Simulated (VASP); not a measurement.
# V in VASP: single point with PBE-based screened hybrid with 25 % exact exchange

Aim: the single point of V with PBE-based screened hybrid with 25 % exact exchange.

All numbers are computed with VASP 6.6.1; they aren't measurements. Logs are shortened: lines on timing, memory, paths and dates and some standing lists are left out, and cuts for length are marked.

### Step 1. The cell of the first run

The typed cell holds 1 atom: a = 2.608 Å, b = 2.608 Å, c = 2.989 Å, α = 53.22°, β = 55.03°, γ = 69.93°.

### Step 2. Single point, PBE-based screened hybrid with 25 % exact exchange, collinear spin, ferromagnetic start

POSCAR reads:

```
V
1.0
   -0.0039944611      2.1264307291      1.5098747089
    2.1332726492      0.0369452690      1.4991631726
    2.1364639085      2.0901330879      0.0211174375
V
1
Direct
    0.0000000000      0.0000000000      0.0000000000
```

INCAR.step1 reads:

```
SYSTEM = V
ALGO = Normal
EDIFF = 1E-5
ENCUT = 450
GGA = PE
GGA_COMPAT = .False.
ISIF = 2
ISMEAR = -1
ISPIN = 2
KPAR = 8
LASPH = .True.
LCHARG = .False.
LMAXMIX = 4
LORBIT = 11
LREAL = .False.
LWAVE = .True.
MAGMOM = 2
NBANDS = 16
NELM = 200
PREC = Accurate
SIGMA = 0.05
```

INCAR.step2 reads:

```
SYSTEM = V
AEXX = 0.25
ALGO = Normal
EDIFF = 1E-6
ENCUT = 450
GGA = PE
GGA_COMPAT = .False.
HFSCREEN = 0.3
ISIF = 2
ISMEAR = -1
ISPIN = 2
ISTART = 1
KPAR = 8
LASPH = .True.
LCHARG = .False.
LHFCALC = .True.
LMAXMIX = 4
LORBIT = 11
LREAL = .False.
LWAVE = .False.
MAGMOM = 2
NBANDS = 16
NELM = 200
PREC = Accurate
PRECFOCK = Normal
SIGMA = 0.05
```

KPOINTS reads:

```
k-points
0
Gamma
  6 6 6
  0 0 0
```

Potentials or basis: VASP PAW PBE potentials, release 64 (V_sv).

Started as:

```sh
cat potpaw_PBE.64/V_sv/POTCAR > POTCAR
cp INCAR.step1 INCAR
mpirun -np 8 vasp_std > vasp.out
cp INCAR.step2 INCAR
mpirun -np 8 vasp_std > vasp.out
```

OUTCAR:

```text
SYSTEM = V
   AEXX = 0.25
   EDIFF = 1E-6
   ENCUT = 450
   GGA = PE
   HFSCREEN = 0.3
   ISIF = 2
   ISMEAR = -1
   ISPIN = 2
   ISTART = 1
   LASPH = .True.
   LHFCALC = .True.
   LORBIT = 11
   LREAL = .False.
   NELM = 200
   PREC = Accurate
   PRECFOCK = Normal

 ion  position               nearest neighbor table
   1  0.000  0.000  0.000-

  LATTYP: Found a triclinic cell.
 ALAT       =     4.1792647233
 B/A-ratio  =     0.6053369961
 C/A-ratio  =     1.0226066113
 COS(alpha) =     0.0000381163
 COS(beta)  =     0.5113384050
 COS(gamma) =     0.8070937807

  Lattice vectors:

 A1 = (   2.1300813899,  -2.0162425499,   2.9772089077)
 A2 = (  -0.0031912593,  -2.0531878189,   1.4780457351)
 A3 = (   4.2737310188,   0.0006476278,   0.0104059012)

Analysis of symmetry for initial positions (statically):
=====================================================================
 Subroutine PRICEL returns:
 Original cell was already a primitive cell.

 Routine SETGRP: Setting up the symmetry group for a
 triclinic supercell.

 Subroutine GETGRP returns: Found  2 space group operations
 (whereof  2 operations were pure point group operations)
 out of a pool of  2 trial point group operations.

The static configuration has the point symmetry S_2 .

Analysis of symmetry for dynamics (positions and initial velocities):
=====================================================================
 Subroutine PRICEL returns:
 Original cell was already a primitive cell.

 Routine SETGRP: Setting up the symmetry group for a
 triclinic supercell.

 Subroutine GETGRP returns: Found  2 space group operations
 (whereof  2 operations were pure point group operations)
 out of a pool of  2 trial point group operations.

The dynamic configuration has the point symmetry S_2 .

Analysis of structural, dynamic, and magnetic symmetry:
=====================================================================
 Subroutine PRICEL returns:
 Original cell was already a primitive cell.

 Routine SETGRP: Setting up the symmetry group for a
 triclinic supercell.

 Subroutine GETGRP returns: Found  2 space group operations
 (whereof  2 operations were pure point group operations)
 out of a pool of  2 trial point group operations.

The overall configuration has the point symmetry S_2 .

 Subroutine INISYM returns: Found  2 space group operations
 (whereof  2 operations are pure point group operations),
 and found     1 'primitive' translations

[... 114 lines left out ...]
  Fermi-wavevector in a.u.,A,eV,Ry     =   1.623047  3.067115 35.841588  2.634282
  Thomas-Fermi vector in A             =   2.716561
   LORBIT       =     11    0 simple, 1 ext, 2 COOP (PROOUT), +10 PAW based schemes
   GGA     = PE    functional components
   LHFCALC =     T    Hartree Fock is set to
   PRECFOCK=normal    Normal, Fast or Accurate (Low or Medium for compatibility)
   ENCUT4O =  -1.0   cutoff for four orbital integrals eV
   NKREDX  =     1    reduce k-point grid by
   NKREDY  =     1    reduce k-point grid by
   NKREDZ  =     1    reduce k-point grid by
   AEXX    =    0.2500 exact exchange contribution
   HFSCREEN=    0.3000 screening length (either q_TF or 0.3 A-1)
   HFSCREENC=   0.3000 screening length for correlation (either q_TF or 0.3 A-1)
   ENCUTFOCK=  -1.0 apply spherical cutoff to Coloumb kernel
   IVDW    =     0    specifies the selected vdW correction
   LEPSILON=     F    determine dielectric tensor
   LRPA    =     F    only Hartree local field effects (RPA)
 spin polarized calculation
  energy-cutoff  :      450.00
  volume of cell :       13.34
 maximum number of plane-waves:       309
  NGX = 14; NGY = 14; NGZ = 16

 number of electron      12.9999997 magnetization       0.7771614

 Free energy of the ion-electron system (eV)
  ---------------------------------------------------
  ext. energy  EPLUGINS =         0.00000000
  ---------------------------------------------------
  free energy    TOTEN  =       -10.53765131 eV

  energy without entropy =      -10.53126701  energy(sigma->0) =      -10.53445916

 E-fermi :   9.9044     XC(G=0): -10.7332

 val. band max:        9.8605330553   @ k =   0.1667   0.5000   0.5000
 cond. band min:      10.0801037287   @ k =   0.3333   0.1667   0.1667
 fundamental gap:      0.2195706734
 Fermi energy:         9.9044476086

 spin component 1

 k-point     1 :       0.0000    0.0000    0.0000
  band No.  band energies     occupation
      1     -59.2403      1.00000
      2     -30.8571      1.00000
      3     -30.8570      1.00000
      4     -30.8277      1.00000
      5       1.8452      1.00000
      6       8.9338      1.00000
[... 435 lines left out ...]
      5       6.8392      1.00000
      6       6.9048      1.00000
[... 8 lines left out ...]
     15      35.8503      0.00000
     16      42.0850      0.00000

 [... further k-points ...]

 spin component 2

 k-point     1 :       0.0000    0.0000    0.0000
  band No.  band energies     occupation
      1     -58.4954      1.00000
      2     -30.0869      1.00000
      3     -30.0865      1.00000
      4     -29.9827      1.00000
      5       2.4370      1.00000
      6      11.1027      0.00000
[... 435 lines left out ...]
      5       7.0773      1.00000
      6       7.1335      1.00000
[... 8 lines left out ...]
     15      36.1524      0.00000
     16      43.0301      0.00000

 [... further k-points ...]

------------------------ aborting loop because EDIFF is reached ----------------------------------------

  FORCE on cell =-STRESS in cart. coord.  units (eV):
  Direction    XX          YY          ZZ          XY          YZ          ZX
  --------------------------------------------------------------------------------------
  -------------------------------------------------------------------------------------
  Total       -0.0110071      0.0054446     -0.0016926      0.0003008     -0.0122676     -0.0001534
  in kB       -1.3219362      0.6538894     -0.2032793      0.0361274     -1.4733141     -0.0184181
  external PRESSURE =      -0.2904420 kB  Pullay stress =       0.0000000 kB

 VOLUME and BASIS-vectors are now :
 -----------------------------------------------------------------------------
  energy-cutoff  :      450.00
  volume of cell :       13.34
      direct lattice vectors                 reciprocal lattice vectors
    -0.003994461  2.126430729  1.509874709    -0.234822851  0.236710956  0.328313704
     2.133272649  0.036945269  1.499163173     0.233193532 -0.241809570  0.341169224
     2.136463909  2.090133088  0.021117437     0.234778891  0.241890946 -0.340045781

 POSITION                                       TOTAL-FORCE (eV/Angst)
 -----------------------------------------------------------------------------------
      0.00000      0.00000      0.00000         0.000000      0.000000     -0.000000
 -----------------------------------------------------------------------------------
    total drift:                               -0.000000      0.000000      0.000000

  FREE ENERGIE OF THE ION-ELECTRON SYSTEM (eV)
  ---------------------------------------------------
  free  energy   TOTEN  =       -10.5376513117 eV

  energy  without entropy=      -10.5312670089  energy(sigma->0) =      -10.53445916

 total charge

# of ion       s       p       d       tot
------------------------------------------
    1        2.348   6.260   3.007  11.615

 magnetization (x)

# of ion       s       p       d       tot
------------------------------------------
    1        0.008   0.045   0.620   0.674
```

OSZICAR.step1:

```text
N       E                     dE             d eps       ncg     rms          rms(c)
DAV:   1     0.831664935057E+02    0.83166E+02   -0.59901E+03  7296   0.809E+02
DAV:   2    -0.845903317960E+01   -0.91626E+02   -0.88036E+02  7944   0.252E+02
DAV:   3    -0.978662388776E+01   -0.13276E+01   -0.13260E+01  7976   0.334E+01
DAV:   4    -0.979158257242E+01   -0.49587E-02   -0.49586E-02  8480   0.213E+00
DAV:   5    -0.979162153094E+01   -0.38959E-04   -0.38958E-04  8024   0.175E-01    0.199E+01
DAV:   6    -0.893237192981E+01    0.85925E+00   -0.15827E+00  7424   0.207E+01    0.317E+00
DAV:   7    -0.894902031942E+01   -0.16648E-01   -0.12662E-01  7648   0.337E+00    0.199E+00
DAV:   8    -0.895524660106E+01   -0.62263E-02   -0.10609E-02  7368   0.114E+00    0.951E-01
DAV:   9    -0.895260521307E+01    0.26414E-02   -0.22957E-03  8064   0.490E-01    0.305E-01
DAV:  10    -0.895262173745E+01   -0.16524E-04   -0.51150E-04  7920   0.259E-01    0.494E-02
DAV:  11    -0.895264208221E+01   -0.20345E-04   -0.57623E-05  7600   0.702E-02    0.205E-02
DAV:  12    -0.895264669615E+01   -0.46139E-05   -0.57787E-06  4776   0.260E-02
   1 F= -.89526467E+01 E0= -.89452959E+01  d E =-.147016E-01  mag=     0.5325
```

It took 15 min on 8 MPI ranks of AMD EPYC 7R13 (Zen 3), shared host; peak memory 0.23 GiB.

Results:

```
Free energy                                           : -10.5377 eV
Pressure                                              : 0.0 GPa
Net moment                                            : 0.78 μB per cell
Site moments                                          : V +0.67 μB
Valence electrons inside the program's atomic spheres : V 11.62
```

Levels at points of the mesh, in eV from the Fermi level:
Spin up:
```tsv
k point	band 3	band 4	band 5	band 6	band 7	band 8	band 9	band 10	band 11	band 12
(0.00, 0.00, 0.00)	-40.76	-40.73	-8.06	-0.97	-0.24	-0.23	3.08	3.08	20.59	21.38
(0.50, 0.00, 0.00)	-41.03	-40.74	-4.38	-2.47	0.86	2.86	3.47	3.95	10.47	16.57
(0.50, 0.50, 0.50)	-41.03	-40.74	-4.38	-2.47	0.86	2.86	3.48	3.95	10.47	16.57
(0.00, 0.50, 0.00)	-41.09	-40.75	-4.31	-2.21	1.28	2.65	3.25	3.94	10.94	16.30
(0.00, 0.00, 0.50)	-41.09	-40.75	-4.31	-2.21	1.29	2.65	3.25	3.94	10.94	16.30
(0.50, 0.50, 0.00)	-41.39	-41.39	-3.69	-3.69	3.45	3.45	3.62	10.37	10.37	10.51
(0.50, 0.00, 0.50)	-41.09	-40.75	-4.31	-2.21	1.28	2.65	3.25	3.94	10.93	16.30
(0.00, 0.50, 0.50)	-41.03	-40.74	-4.38	-2.47	0.86	2.86	3.47	3.95	10.47	16.57
```
Spin down:
| k point | band 3 | band 4 | band 5 | band 6 | band 7 | band 8 | band 9 | band 10 |
| --- | --- | --- | --- | --- | --- | --- | --- | --- |
| (0.00, 0.00, 0.00) | -39.99 | -39.89 | -7.47 | 1.20 | 1.46 | 1.46 | 3.23 | 3.23 |
| (0.50, 0.00, 0.00) | -40.23 | -39.92 | -3.43 | -0.66 | 1.37 | 3.42 | 3.67 | 5.35 |
| (0.50, 0.50, 0.50) | -40.23 | -39.92 | -3.43 | -0.66 | 1.37 | 3.42 | 3.67 | 5.35 |
| (0.00, 0.50, 0.00) | -40.27 | -39.98 | -3.45 | -0.64 | 1.94 | 3.30 | 3.46 | 5.58 |
| (0.00, 0.00, 0.50) | -40.27 | -39.98 | -3.45 | -0.64 | 1.94 | 3.30 | 3.46 | 5.58 |
| (0.50, 0.50, 0.00) | -40.58 | -40.58 | -3.48 | -3.48 | 4.89 | 4.90 | 5.37 | 11.06 |
| (0.50, 0.00, 0.50) | -40.27 | -39.98 | -3.45 | -0.64 | 1.94 | 3.30 | 3.46 | 5.58 |
| (0.00, 0.50, 0.50) | -40.23 | -39.92 | -3.43 | -0.66 | 1.37 | 3.42 | 3.67 | 5.35 |

Caveat: the k points lie up to 0.50 Å⁻¹ apart; the PAW data sets were made with another functional, which shifts forces and pressure a little.
